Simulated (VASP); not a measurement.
Write the native input for VASP 6.6.1 that does the following.

```yaml
Task: single point
Functional: PBE
Potentials_or_basis: VASP PAW PBE potentials, release 64 (Zr_sv, C)
Cutoff: 600 eV
k_mesh: 5 × 7 × 5
Occupations: gaussian, width 0.2 eV
Spin: no spin polarisation
Dipole_correction: no
Further_INCAR_settings: ALGO = Normal; EDIFF = 1e-06; NBANDS = 24
```

The structure of ZrC lies in POSCAR:

```
ZrC
1.0
    5.0863195779      0.0000000000      0.0000000000
    0.0000000000      3.1174720067      0.0000000000
    0.0000000000      0.0000000000      3.4303258982
Zr C
2 2
Direct
    0.2500000000      0.0000000000      0.2500099718
    0.7500000000      0.0000000000      0.7499900282
    0.2500000000      0.5000000000      0.7498977219
    0.7500000000      0.5000000000      0.2501022781
```

The cell was generated, and may not be a known phase.

These files were run (other wordings do the same):

INCAR

```
SYSTEM = ZrC
PREC = Accurate
ENCUT = 600
EDIFF = 1E-6
ISMEAR = 0
SIGMA = 0.2
LREAL = .False.
LASPH = .True.
NELM = 120
ALGO = Normal
ISIF = 2
LWAVE = .False.
LCHARG = .True.
GGA = PE
LELF = .True.
LVHAR = .True.
NBANDS = 24
GGA_COMPAT = .False.
```

KPOINTS

```
regular mesh
0
Gamma
  5 7 5
  0 0 0
```

Potentials or basis: VASP PAW PBE potentials, release 64 (Zr_sv, C).

Run with:

```bash
$ cat potpaw_PBE.64/Zr_sv/POTCAR potpaw_PBE.64/C/POTCAR > POTCAR
$ mpirun -np 1 vasp_std > vasp.out
```

It gave:

```
Pressure               : 0.2 GPa
Largest force          : 0.004 eV/Å
Band gap on the k mesh : zero (bands 16 and 17 overlap by 0.66 eV)
```

Caveat: the k points lie up to 0.37 Å⁻¹ apart, too coarse for converged energies and pressures of a metal.

Wall time 56 s on 1 thread of Intel Xeon 8481C (shared host), peak memory 0.2 GiB.
